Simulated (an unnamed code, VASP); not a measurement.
# Two plane-wave programs on Al9H

The input INCAR:

```
SYSTEM = Al9H
PREC = Accurate ; ENCUT = 520
EDIFF = 1E-6 ; ISMEAR = 0
SIGMA = 0.1 ; LREAL = .FALSE.
LASPH = .TRUE. ; NELM = 100
ALGO = Normal ; ISIF = 2
LWAVE = .FALSE. ; LCHARG = .FALSE.
LDIPOL = .TRUE. ; IDIPOL = 3
DIPOL = 0.5 0.5 0.315 ; GGA = PE
NBANDS = 25
```

Contents of KPOINTS:

```
Automatic mesh
0
G
  9 3 1
  0 0 0
```

POSCAR

```
Al9H
1.0
    2.8543223330      0.0000000000      0.0000000000
   -1.4271611665      9.7033329366      0.0000000000
    0.0000000000      0.0000000000     21.7902708969
Al H
9 1
Direct
    0.5324485604      0.0648971207      0.1835681630
    0.6709687938      0.3419375876      0.2292758741
    0.2986728405      0.5973456810      0.2384174163
    0.9263768872      0.8527537744      0.2475589585
    0.0639738222      0.1277383808      0.2937147080
    0.1995905480      0.4042696935      0.3452583266
    0.8288544886      0.6597110299      0.3524478004
    0.4526361687      0.9111292155      0.3607640453
    0.5925232094      0.1814597089      0.4034034702
    1.2175232094      0.8064597089      0.4983999946
```

Input for the unnamed code:

```yaml
crystal:
  lattice:
    - [2.854322333, 0.0, 0.0]
    - [-1.4271611665, 9.7033329366, 0.0]
    - [0.0, 0.0, 21.7902708969]
  atoms:
    - { symbol: Al, position: [0.5324485604, 0.0648971207, 0.183568163] }
    - { symbol: Al, position: [0.6709687938, 0.3419375876, 0.2292758741] }
    - { symbol: Al, position: [0.2986728405, 0.597345681, 0.2384174163] }
    - { symbol: Al, position: [0.9263768872, 0.8527537744, 0.2475589585] }
    - { symbol: Al, position: [0.0639738222, 0.1277383808, 0.293714708] }
    - { symbol: Al, position: [0.199590548, 0.4042696935, 0.3452583266] }
    - { symbol: Al, position: [0.8288544886, 0.6597110299, 0.3524478004] }
    - { symbol: Al, position: [0.4526361687, 0.9111292155, 0.3607640453] }
    - { symbol: Al, position: [0.5925232094, 0.1814597089, 0.4034034702] }
    - { symbol: H, position: [1.2175232094, 0.8064597089, 0.4983999946] }
basis:
  ecutwfc: 420
kpoints:
  mp_grid: { grid: [9, 3, 1] }
hamiltonian:
  xc: pbe
scf:
  occupations: { method: gaussian, width: 0.1 }
output:
  forces: true
  eigenvalues: true
efield:
  axis: 3
  dipole_correction: true
  ramp_width: 0.04
```

Alike in both runs: task single point; functional PBE; k mesh 9 × 3 × 1; occupations gaussian, width 0.1 eV; no spin polarisation.

|  | VASP | unnamed code |
| --- | --- | --- |
| version | VASP 6.6.1 | unnamed code |
| potentials or method | VASP PAW PBE potentials, release 64 (Al, H) | scalar-relativistic, plane waves, PAW |
| plane-wave cutoff (eV) | 520 | 420 |
| valence electrons in the cell | 28 | 28 |

|  | VASP | unnamed code | unnamed code less VASP |
| --- | --- | --- | --- |
| gap on the k mesh at the Fermi level (eV) | none | none | - |
| rms of the force components (eV/Å) | 0.151 | 0.151 | +0.0004 |

Atom by atom the forces differ by 0.001 eV/Å (rms over components). A gap of «none» marks a metal or a gap that the smearing closes.

How long it took:

|  | unnamed code | VASP |
| --- | --- | --- |
| wall time | 13 s | not given |
| run on | 1 thread | 1 core |
| processor | Intel Xeon 6975P-C (Granite Rapids) | AMD EPYC 9R45 (Zen 5) |
| launch command | `dft run input.yaml --threads 1 --pin off --max-ram 3072MiB --backend cpu --events-out ev --progress --plain --runs-dir out` | `mpirun -np 1 vasp_std > vasp.out` |

Each run was timed once on a shared host, so it is rough. A run may also have computed things that aren't shown. The unnamed code was a development build. These times show the scale of the cost.
